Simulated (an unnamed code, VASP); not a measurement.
## Two plane-wave programs on C

```xyz
2
Lattice="2.1072 0.0000 0.0000 -1.0536 1.8249 0.0000 0.0000 0.0000 3.4410" Properties=species:S:1:pos:R:3 pbc="T T T"
C     0.0000    1.2166    0.8603
C     1.0536    0.6083    2.5808
```

Alike in both runs: task relaxation of cell and atoms; functional LDA; k mesh 17 × 17 × 9; occupations fermi-dirac, width 0.1 eV; no spin polarisation.

|  | VASP | unnamed code |
| --- | --- | --- |
| version | VASP 6.6.1 | unnamed code |
| potentials or method | VASP PAW LDA potentials, release 64 (C), cutoff 600 eV | plane waves (420 eV) with PAW, scalar-relativistic |
| valence electrons in the cell | 8 | 8 |

|  | VASP | unnamed code | unnamed code less VASP |
| --- | --- | --- | --- |
| relaxed volume (Å³/atom) | 6.50 | 7.53 | +1.036 |
| relaxed cell length with the largest relative difference (Å) | 5.237 | 6.052 | +0.8153 |

LDA's correlation is that of Perdew and Zunger in VASP and of Perdew and Wang (1992) in the unnamed code. One of these differences is far larger than is usual between the two programs; its cause wasn't traced.
